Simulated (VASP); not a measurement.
# Zr3PdSe4 (I-43m) in VASP: single point with PBE

Aim: the single point of Zr3PdSe4 with PBE.

Program: VASP 6.6.1. These are calculated values, not measurements. Logs are shortened: lines on timing, memory, paths and dates and some standing lists are left out, and cuts for length are marked.

## Step 1: The cell of the first run

It takes space group I-43m (No. 217, cubic). Conventional cell: a = 6.721 Å, b = 6.721 Å, c = 6.721 Å, α = 90.00°, β = 90.00°, γ = 90.00°. Zr (site symmetry -42m) has 8 Se at 2.82 to 3.03 Å and 4 Zr at 3.36 Å and 2 Pd at 3.36 Å within 3.7 Å. Within 3.4 Å of Pd (site symmetry -43m) lie 8 Se at 2.58 to 3.24 Å and 6 Zr at 3.36 Å. Se (site symmetry 3m) has 2 Pd at 2.58 to 3.24 Å and 6 Zr at 2.82 to 3.03 Å and 6 Se at 3.40 Å within 3.5 Å.

The cell was generated, and may not be a known phase.

## Step 2: Single point, PBE

File INCAR:

```
SYSTEM = Zr3PdSe4
PREC = Accurate ; ENCUT = 500
EDIFF = 1E-6 ; ISMEAR = 0
SIGMA = 0.1 ; LREAL = .FALSE.
LASPH = .TRUE. ; NELM = 120
ALGO = Normal ; ISIF = 2
LWAVE = .FALSE. ; LCHARG = .FALSE.
GGA = PE ; NBANDS = 45
GGA_COMPAT = .FALSE.
```

File KPOINTS:

```
Automatic mesh
0
G
  4 4 4
  0 0 0
```

File POSCAR:

```
Zr3PdSe4
1.0
   -3.3603466585      3.3603466585      3.3603466585
    3.3603466585     -3.3603466585      3.3603466585
    3.3603466585      3.3603466585     -3.3603466585
Zr Pd Se
3 1 4
Direct
    0.0000000000      0.5000000000      0.5000000000
    0.5000000000      0.0000000000      0.5000000000
    0.5000000000      0.5000000000      0.0000000000
    0.0000000000      0.0000000000      0.0000000000
    0.4438179467      0.0000000000      0.0000000000
    0.0000000000      0.4438179467      0.0000000000
    0.0000000000      0.0000000000      0.4438179467
    0.5561820533      0.5561820533      0.5561820533
```

Potentials or basis: VASP PAW PBE potentials, release 64 (Zr_sv, Pd, Se).

Launch:

```console
cat potpaw_PBE.64/Zr_sv/POTCAR potpaw_PBE.64/Pd/POTCAR potpaw_PBE.64/Se/POTCAR > POTCAR
mpirun -np 1 vasp_std > vasp.out
```

OUTCAR:

```text
SYSTEM = Zr3PdSe4
   PREC = Accurate
   ENCUT = 500
   EDIFF = 1E-6
   ISMEAR = 0
   LREAL = .FALSE.
   LASPH = .TRUE.
   NELM = 120
   ISIF = 2
   GGA = PE

 ion  position               nearest neighbor table
   1  0.000  0.500  0.500-   5 2.82   8 2.82   6 2.82   7 2.82   8 3.03   6 3.03   7 3.03   5 3.03
                             3 3.36   4 3.36   4 3.36   3 3.36   2 3.36   2 3.36
   2  0.500  0.000  0.500-   6 2.82   8 2.82   5 2.82   7 2.82   5 3.03   8 3.03   7 3.03   6 3.03
                             3 3.36   3 3.36   4 3.36   4 3.36   1 3.36   1 3.36
   3  0.500  0.500  0.000-   7 2.82   8 2.82   5 2.82   6 2.82   5 3.03   6 3.03   8 3.03   7 3.03
                             2 3.36   2 3.36   4 3.36   1 3.36   4 3.36   1 3.36
   4  0.000  0.000  0.000-   5 2.58   6 2.58   7 2.58   8 2.58   2 3.36   3 3.36   1 3.36   1 3.36
                             2 3.36   3 3.36
   5  0.444  0.000  0.000-   4 2.58   3 2.82   2 2.82   1 2.82   2 3.03   3 3.03   1 3.03
   6  0.000  0.444  0.000-   4 2.58   3 2.82   1 2.82   2 2.82   1 3.03   3 3.03   2 3.03
   7  0.000  0.000  0.444-   4 2.58   2 2.82   1 2.82   3 2.82   1 3.03   2 3.03   3 3.03
   8  0.556  0.556  0.556-   4 2.58   2 2.82   3 2.82   1 2.82   3 3.03   2 3.03   1 3.03

  LATTYP: Found a body centered cubic cell.
 ALAT       =     6.7206933170

  Lattice vectors:

 A1 = (  -3.3603466585,   3.3603466585,   3.3603466585)
 A2 = (   3.3603466585,  -3.3603466585,   3.3603466585)
 A3 = (   3.3603466585,   3.3603466585,  -3.3603466585)

Analysis of symmetry for initial positions (statically):
=====================================================================
 Subroutine PRICEL returns:
 Original cell was already a primitive cell.

 Routine SETGRP: Setting up the symmetry group for a
 body centered cubic supercell.

 Subroutine GETGRP returns: Found 24 space group operations
 (whereof 24 operations were pure point group operations)
 out of a pool of 48 trial point group operations.

The static configuration has the point symmetry T_d .

Analysis of symmetry for dynamics (positions and initial velocities):
=====================================================================
 Subroutine PRICEL returns:
 Original cell was already a primitive cell.

 Routine SETGRP: Setting up the symmetry group for a
 body centered cubic supercell.

 Subroutine GETGRP returns: Found 24 space group operations
 (whereof 24 operations were pure point group operations)
 out of a pool of 48 trial point group operations.

The dynamic configuration has the point symmetry T_d .

 Subroutine INISYM returns: Found 24 space group operations
 (whereof 24 operations are pure point group operations),
 and found     1 'primitive' translations

----------------------------------------------------------------------------------------

                                     Primitive cell

  volume of cell :     151.7792

  direct lattice vectors                    reciprocal lattice vectors
    -3.360346659  3.360346659  3.360346659     0.000000000  0.148794172  0.148794172
     3.360346659 -3.360346659  3.360346659     0.148794172  0.000000000  0.148794172
     3.360346659  3.360346659 -3.360346659     0.148794172  0.148794172  0.000000000

  length of vectors
     5.820291144  5.820291144  5.820291144     0.210426737  0.210426737  0.210426737

  position of ions in fractional coordinates (direct lattice)
     0.000000000  0.500000000  0.500000000
     0.500000000  0.000000000  0.500000000
     0.500000000  0.500000000  0.000000000
     0.000000000  0.000000000  0.000000000
     0.443817947  0.000000000  0.000000000
     0.000000000  0.443817947  0.000000000
     0.000000000  0.000000000  0.443817947
     0.556182053  0.556182053  0.556182053

  ion indices of the primitive-cell ions
   primitive index   ion index
                 1           1
                 2           2
                 3           3
                 4           4
                 5           5
                 6           6
                 7           7
                 8           8

----------------------------------------------------------------------------------------

 KPOINTS: Automatic mesh

Automatic generation of k-mesh.
 Grid dimensions read from file:
 generate k-points for:    4    4    4

 Generating k-lattice:

  Cartesian coordinates                     Fractional coordinates (reciprocal lattice)
     0.000000000  0.037198543  0.037198543     0.250000000  0.000000000  0.000000000
     0.037198543  0.000000000  0.037198543     0.000000000  0.250000000  0.000000000
     0.037198543  0.037198543  0.000000000     0.000000000  0.000000000  0.250000000

  Length of vectors
     0.052606684  0.052606684  0.052606684

  Shift w.r.t. Gamma in fractional coordinates (k-lattice)
     0.000000000  0.000000000  0.000000000

 Subroutine IBZKPT returns following result:
 ===========================================

 Found      8 irreducible k-points:

 Following reciprocal coordinates:
            Coordinates               Weight
  0.000000  0.000000  0.000000      1.000000
  0.250000  0.000000  0.000000     12.000000
  0.500000  0.000000  0.000000      6.000000
  0.250000  0.250000  0.000000     24.000000
  0.250000  0.250000  0.250000      2.000000
 -0.250000  0.250000  0.250000      6.000000
  0.500000  0.500000  0.250000     12.000000
  0.500000  0.500000  0.500000      1.000000
   k-points           NKPTS =      8   k-points in BZ     NKDIM =      8   number of bands    NBANDS=     45
   number of dos      NEDOS =    301   number of ions     NIONS =      8
   total plane-waves  NPLWV =  74088
   dimension x,y,z NGX =    42 NGY =   42 NGZ =   42
   dimension x,y,z NGXF=    84 NGYF=   84 NGZF=   84
   ions per type =               3   1   4
   NGX,Y,Z   is equivalent  to a cutoff of  12.00, 12.00, 12.00 a.u.
   NGXF,Y,Z  is equivalent  to a cutoff of  23.99, 23.99, 23.99 a.u.
 SYSTEM =  Zr3PdSe4
   PREC   = accura    normal or accurate (medium, high low for compatibility)
   ISTART =      0    job   : 0-new  1-cont  2-samecut
   ICHARG =      2    charge: 1-file 2-atom 10-const
   ISPIN  =      1    spin polarized calculation?
   LNONCOLLINEAR =      F non collinear calculations
   LSORBIT =      F    spin-orbit coupling
   LASPH  =      T    aspherical Exc in radial PAW
   ENCUT  =  500.0 eV  36.75 Ry    6.06 a.u.  10.61 10.61 10.61*2*pi/ulx,y,z
   NELM   =    120;   NELMIN=  2; NELMDL= -5     # of ELM steps
   EDIFF  = 0.1E-05   stopping-criterion for ELM
   LREAL  =      F    real-space projection
   EDIFFG = 0.1E-04   stopping-criterion for IOM
   NSW    =      0    number of steps for IOM
   IBRION =     -1    ionic relax: 0-MD 1-quasi-New 2-CG
   NFREE  =      0    steps in history (QN), initial steepest desc. (CG)
   ISIF   =      2    stress and relaxation
   ISYM   =      2    0-nonsym 1-usesym 2-fastsym
   POTIM  = 0.5000    time-step for ionic-motion
   TEBEG  =    0.0;   TEEND  =   0.0 temperature during run
   PSTRESS=    0.0 pullay stress
   NELECT =      70.0000    total number of electrons
   NUPDOWN=      -1.0000    fix difference up-down
   EMIN   =  10.00;   EMAX   =-10.00  energy-range for DOS
   EFERMI =   0.00;   METHOD = LEGACY
   ISMEAR =     0;   SIGMA  =   0.10  broadening in eV -4-tet -1-fermi 0-gaus
   EFERMI_NEDOS =   21; number of points for ismear=-14 and -15
   IALGO  =     38    algorithm
   IMIX   =      4    mixing-type and parameters
     AMIX     =   0.40;   BMIX     =  1.00
     AMIX_MAG =   1.60;   BMIX_MAG =  1.00
  volume/ion in A,a.u.               =      18.97       128.03
  Fermi-wavevector in a.u.,A,eV,Ry     =   1.264843  2.390207 21.766993  1.599829
  Thomas-Fermi vector in A             =   2.398128
   LORBIT       =      0    0 simple, 1 ext, 2 COOP (PROOUT), +10 PAW based schemes
   GGA     = PE    functional components
   LHFCALC =     F    Hartree Fock is set to
   AEXX    =    0.0000 exact exchange contribution
   IVDW    =     0    specifies the selected vdW correction
   LEPSILON=     F    determine dielectric tensor
   LRPA    =     F    only Hartree local field effects (RPA)
 non-spin polarized calculation
 Gauss-broadening in eV      SIGMA  =   0.10
  energy-cutoff  :      500.00
  volume of cell :      151.78
 maximum number of plane-waves:      3925
   NGX = 21   NGY = 21   NGZ = 21

 number of electron      69.9999990 magnetization

 Free energy of the ion-electron system (eV)
  ---------------------------------------------------
  ext. energy  EPLUGINS =         0.00000000
  ---------------------------------------------------
  free energy    TOTEN  =       -52.38983910 eV

  energy without entropy =      -52.36213079  energy(sigma->0) =      -52.37598495

 E-fermi :   9.5570     XC(G=0): -11.3982

 val. band max:        9.3729455042   @ k =   0.5000   0.0000   0.0000
 cond. band min:       9.5753000548   @ k =   0.5000   0.5000   0.2500
 fundamental gap:      0.2023545506
 Fermi energy:         9.5570155926

 k-point     1 :       0.0000    0.0000    0.0000
  band No.  band energies     occupation
      1     -40.5307      2.00000
      2     -40.4899      2.00000
      3     -40.4899      2.00000
      4     -18.6916      2.00000
      5     -18.6916      2.00000
      6     -18.6916      2.00000
[... 37 lines left out ...]
     44      10.8262      0.00000
     45      11.0868      0.00000

 k-point     2 :       0.2500    0.0000    0.0000
  band No.  band energies     occupation
      1     -40.5254      2.00000
      2     -40.4950      2.00000
      3     -40.4900      2.00000
      4     -18.6992      2.00000
      5     -18.6920      2.00000
      6     -18.6884      2.00000
[... 37 lines left out ...]
     44      11.1155      0.00000
     45      11.7426      0.00000

 k-point     3 :       0.5000    0.0000    0.0000
  band No.  band energies     occupation
      1     -40.5168      2.00000
      2     -40.5035      2.00000
      3     -40.4902      2.00000
      4     -18.7072      2.00000
      5     -18.6923      2.00000
      6     -18.6853      2.00000
[... 37 lines left out ...]
     44      10.8908      0.00000
     45      12.1870      0.00000

 k-point     4 :       0.2500    0.2500    0.0000
  band No.  band energies     occupation
      1     -40.5169      2.00000
      2     -40.5034      2.00000
      3     -40.4902      2.00000
      4     -18.7096      2.00000
      5     -18.6912      2.00000
      6     -18.6879      2.00000
[... 37 lines left out ...]
     44      11.8463      0.00000
     45      12.0525      0.00000

 k-point     5 :       0.2500    0.2500    0.2500
  band No.  band energies     occupation
      1     -40.5035      2.00000
      2     -40.5035      2.00000
      3     -40.5035      2.00000
      4     -18.7138      2.00000
      5     -18.6827      2.00000
      6     -18.6827      2.00000
[... 37 lines left out ...]
     44      11.7193      0.00000
     45      11.7193      0.00000

 k-point     6 :      -0.2500    0.2500    0.2500
  band No.  band energies     occupation
      1     -40.5224      2.00000
      2     -40.5032      2.00000
      3     -40.4848      2.00000
      4     -18.7080      2.00000
      5     -18.7080      2.00000
      6     -18.6994      2.00000
[... 37 lines left out ...]
     44      11.9651      0.00000
     45      12.0035      0.00000

 k-point     7 :       0.5000    0.5000    0.2500
  band No.  band energies     occupation
      1     -40.5166      2.00000
      2     -40.5115      2.00000
      3     -40.4823      2.00000
      4     -18.7185      2.00000
      5     -18.7154      2.00000
      6     -18.7049      2.00000
[... 37 lines left out ...]
     44      11.9198      0.00000
     45      12.3922      0.00000

 k-point     8 :       0.5000    0.5000    0.5000
  band No.  band energies     occupation
      1     -40.5165      2.00000
      2     -40.5165      2.00000
      3     -40.4774      2.00000
      4     -18.7335      2.00000
      5     -18.7335      2.00000
      6     -18.7335      2.00000
[... 37 lines left out ...]
     44      12.9923      0.00000
     45      13.0467      0.00000

------------------------ aborting loop because EDIFF is reached ----------------------------------------

  FORCE on cell =-STRESS in cart. coord.  units (eV):
  Direction    XX          YY          ZZ          XY          YZ          ZX
  --------------------------------------------------------------------------------------
  -------------------------------------------------------------------------------------
  Total       -0.4556090     -0.4556090     -0.4556090      0.0000000      0.0000000     -0.0000000
  in kB       -4.8093970     -4.8093970     -4.8093970      0.0000000      0.0000000     -0.0000000
  external PRESSURE =      -4.8093970 kB  Pullay stress =       0.0000000 kB

 VOLUME and BASIS-vectors are now :
 -----------------------------------------------------------------------------
  energy-cutoff  :      500.00
  volume of cell :      151.78
      direct lattice vectors                 reciprocal lattice vectors
    -3.360346659  3.360346659  3.360346659     0.000000000  0.148794172  0.148794172
     3.360346659 -3.360346659  3.360346659     0.148794172  0.000000000  0.148794172
     3.360346659  3.360346659 -3.360346659     0.148794172  0.148794172  0.000000000

 POSITION                                       TOTAL-FORCE (eV/Angst)
 -----------------------------------------------------------------------------------
      3.36035      0.00000      0.00000        -0.000000     -0.000000      0.000000
      0.00000      3.36035      0.00000        -0.000000     -0.000000      0.000000
      0.00000      0.00000      3.36035        -0.000000     -0.000000     -0.000000
      0.00000      0.00000      0.00000        -0.000000     -0.000000     -0.000000
     -1.49138      1.49138      1.49138         0.043080     -0.043080     -0.043080
      1.49138     -1.49138      1.49138        -0.043080      0.043080     -0.043080
      1.49138      1.49138     -1.49138        -0.043080     -0.043080      0.043080
      1.86896      1.86896      1.86896         0.043080      0.043080      0.043080
 -----------------------------------------------------------------------------------
    total drift:                               -0.000005     -0.000005     -0.000009

  FREE ENERGIE OF THE ION-ELECTRON SYSTEM (eV)
  ---------------------------------------------------
  free  energy   TOTEN  =       -52.3898391049 eV

  energy  without entropy=      -52.3621307930  energy(sigma->0) =      -52.37598495
```

It took 86 s on 1 thread of Intel Xeon (Emerald Rapids), shared host; peak memory 0.27 GiB.

What came out:

```
Free energy            : -52.3898 eV
Pressure               : -0.5 GPa
Largest force          : 0.075 eV/Å
Band gap on the k mesh : zero (bands 35 and 36 overlap by 0.61 eV)
```

Forces in eV/Å, atoms in the order of the input:
```
Zr   0.000  0.000  0.000
Zr   0.000  0.000  0.000
Zr   0.000  0.000  0.000
Pd   0.000  0.000  0.000
Se   0.043 -0.043 -0.043
Se  -0.043  0.043 -0.043
Se  -0.043 -0.043  0.043
Se   0.043  0.043  0.043
```

The gap in the log of VASP goes by the Fermi energy; the results here count the filled bands.